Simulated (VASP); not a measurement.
Wanted: the native input for a VASP 6.6.1 run.

- Task: single point
- Functional: PBE
- Potentials or basis: VASP PAW PBE potentials, release 64 (Si, Ti_sv, Sn_d)
- Cutoff: 520 eV
- k mesh: 2 × 2 × 2, shifted
- Occupations: gaussian, width 0.1 eV
- Spin: no spin polarisation
- Dipole correction: no
- Further INCAR settings: LREAL = Auto; ALGO = Normal; EDIFF = 1e-06; NBANDS = 59; ISYM = 0

The structure of Ti2Si13Sn lies in POSCAR:

```
Ti2Si13Sn
1.0
    5.9734712970      0.0184097375      0.1914942107
    0.0187980927      6.8548629765      0.4247472720
    0.1711530642      0.4265466187      6.8092457895
Si Ti Sn
13 2 1
Direct
    0.8275557541      0.8087045699      0.1505873811
    0.0803135284      0.2874656145      0.1725302345
    0.1753426964      0.4582676412      0.8474739941
    0.7093986420      0.1508430652      0.1694594346
    0.3148880313      0.7994932885      0.5013906522
    0.4854374262      0.6140334376      0.0078184920
    0.4708547459      0.3627706265      0.3470686700
    0.8292227698      0.6499212263      0.7458447256
    0.6696985728      0.6328265702      0.4429195186
    0.1512785356      0.6115773292      0.2533282585
    0.3281589511      0.2031774904      0.6688331105
    0.3175616115     -0.0013485129      0.1836443522
    0.6444771326      0.3358164907      0.8465058482
    0.1608635477      0.8347764926      0.8745759274
    0.6069202837      0.9650467316      0.8715747982
    0.9155964587      0.0972314195      0.5607813353
```

One way to write it, as run:

INCAR

```
SYSTEM = Ti2Si13Sn
PREC = Accurate ; ENCUT = 520
EDIFF = 1E-6 ; ISMEAR = 0
SIGMA = 0.1 ; LREAL = Auto
LASPH = .True. ; NELM = 100
ALGO = Normal ; ISIF = 2
LWAVE = .False. ; LCHARG = .False.
GGA = PE ; NBANDS = 59
ISYM = 0
```

KPOINTS

```
Automatic mesh
0
Gamma
  2 2 2
  0.5 0.5 0.5
```

Potentials or basis: VASP PAW PBE potentials, release 64 (Si, Ti_sv, Sn_d).

Command:

```sh
$ cat potpaw_PBE.64/Si/POTCAR potpaw_PBE.64/Ti_sv/POTCAR potpaw_PBE.64/Sn_d/POTCAR > POTCAR
$ mpirun -np 1 vasp_std > vasp.out
```

It gave:

```
Pressure               : 0.0 GPa
Largest force          : 0.037 eV/Å
Band gap on the k mesh : zero (bands 45 and 46 overlap by 0.08 eV)
```

Caveat: the k points lie up to 0.53 Å⁻¹ apart; spin-orbit coupling is left out, which moves the levels of the heavy elements.

Wall time 70 s on 1 thread of Intel(R) Xeon(R) 6975P-C (Granite Rapids), on a shared host, peak memory 0.36 GiB.
